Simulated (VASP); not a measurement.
A run of VASP 6.6.1:

The input POSCAR:

```
HfB2
1.0
    0.0000000000      2.7160800000      2.7160800000
    2.7160800000      0.0000000000      2.7160800000
    2.7160800000      2.7160800000      0.0000000000
Hf B
1 2
Direct
    0.0000000000      0.0000000000      0.0000000000
    0.2500000000      0.2500000000      0.2500000000
    0.7500000000      0.7500000000      0.7500000000
```

File INCAR.step1:

```
SYSTEM = HfB2
ALGO = Normal
EDIFF = 1E-5
ENCUT = 520
GGA = PE
ISIF = 2
ISMEAR = -1
LASPH = .True.
LCHARG = .False.
LREAL = .False.
LWAVE = .True.
NBANDS = 15
NELM = 80
PREC = Accurate
SIGMA = 0.05
```

The input INCAR.step2:

```
SYSTEM = HfB2
AEXX = 0.3
ALGO = Normal
EDIFF = 1E-6
ENCUT = 520
GGA = PE
HFSCREEN = 0.2
ISIF = 2
ISMEAR = -1
ISTART = 1
LASPH = .True.
LCHARG = .False.
LHFCALC = .True.
LREAL = .False.
LWAVE = .False.
NBANDS = 15
NELM = 80
PREC = Accurate
PRECFOCK = Normal
SIGMA = 0.05
```

Contents of KPOINTS:

```
k-points
0
Gamma
  5 5 5
  0 0 0
```

Potentials or basis: VASP PAW PBE potentials, release 64 (Hf_pv, B).

The run is started by

```sh
$ cat potpaw_PBE.64/Hf_pv/POTCAR potpaw_PBE.64/B/POTCAR > POTCAR
$ cp INCAR.step1 INCAR
$ mpirun -np 1 vasp_std > vasp.out
$ cp INCAR.step2 INCAR
$ mpirun -np 1 vasp_std > vasp.out
```

Hardware: 1 thread of Oxide Virtual Turin-like Processor, with other jobs on the host.

Q: How long does it take, and how much memory?

A: It took 27 min on 1 thread of Oxide Virtual Turin-like Processor, on a shared host, peak memory 0.25 GiB. Counts: k points 10.
